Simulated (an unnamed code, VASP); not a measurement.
**RbAgBr2: VASP beside the unnamed code**

```
Rb Br Ag
1.0
     4.51799    0.00000    0.00000
     0.00000    4.51799    0.00000
     0.00000    0.00000    6.35632
Rb Br Ag
1 2 1
Direct
  0.00000 0.00000 0.00000
  0.00000 0.00000 0.50000
  0.50000 0.50000 0.00000
  0.50000 0.50000 0.50000
```

Alike in both runs: task single point; functional PBE; k mesh 6 × 6 × 4; occupations fermi-dirac, width 0.02 eV; no spin polarisation.

```csv
,VASP,unnamed code
version,VASP 6.6.1,unnamed code
potentials or method,"VASP PAW PBE potentials, release 64 (Rb_sv, Br, Ag)","plane waves, PAW"
plane-wave cutoff (eV),520,420
valence electrons in the cell,34,42
```

```csv
,VASP,unnamed code,unnamed code less VASP
gap on the k mesh at the Fermi level (eV),1.18,1.19,+0.002
pressure (GPa),0.8,0.8,-0.03
```

VASP's potentials hold 34 valence electrons a cell and the unnamed code's 42, so a difference there can come from the potentials and not from the codes.
